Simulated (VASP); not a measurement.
Here is a VASP 6.6.1 calculation.

The input INCAR:

```
SYSTEM = BiTe2O
PREC = Accurate
ENCUT = 600
EDIFF = 1E-6
ISMEAR = 0
SIGMA = 0.2
LREAL = .FALSE.
LASPH = .TRUE.
NELM = 120
ALGO = Normal
ISIF = 2
LWAVE = .FALSE.
LCHARG = .FALSE.
GGA = PE
NBANDS = 24
GGA_COMPAT = .FALSE.
```

KPOINTS

```
Automatic mesh
0
G
  4 4 4
  0 0 0
```

The input POSCAR:

```
BiTe2O
1.0
    6.1306783898      0.0000000000      0.0000000000
    0.0000000000      6.1306783898      0.0000000000
    0.0000000000      0.0000000000      4.1245258218
Bi Te O
1 2 1
Direct
    0.0000000000      0.0000000000      0.0000000000
    0.5000000000      0.0000000000      0.0000000000
    0.0000000000      0.5000000000      0.0000000000
    0.0000000000      0.0000000000      0.5000000000
```

Potentials or basis: VASP PAW PBE potentials, release 64 (Bi_d, Te, O).

The run is started by

```console
$ cat potpaw_PBE.64/Bi_d/POTCAR potpaw_PBE.64/Te/POTCAR potpaw_PBE.64/O/POTCAR > POTCAR
$ mpirun -np 1 vasp_std > vasp.out
```

Question: What does it give for the band gap on the k mesh?

Answer: Zero (an odd number of electrons rules out a gap without spin polarisation).

Question: Estimate the pressure.

Answer: 0.4 GPa.

Stress tensor (GPa, compression positive):
```
0.47 0.00 0.00
0.00 0.47 0.00
0.00 0.00 0.31
```

Caveat: the k points lie up to 0.38 Å⁻¹ apart, too coarse for converged energies and pressures of a metal; spin-orbit coupling is left out, which moves the levels of the heavy elements; an odd number of electrons without spin polarisation forces a metal; a magnetic or distorted state may lie lower.

The PBE single point behind this (4 atoms in its input) took 2.1 min (wall time) on one MPI rank of Intel Xeon 8481C. The host was shared with other jobs, which can slow a run.
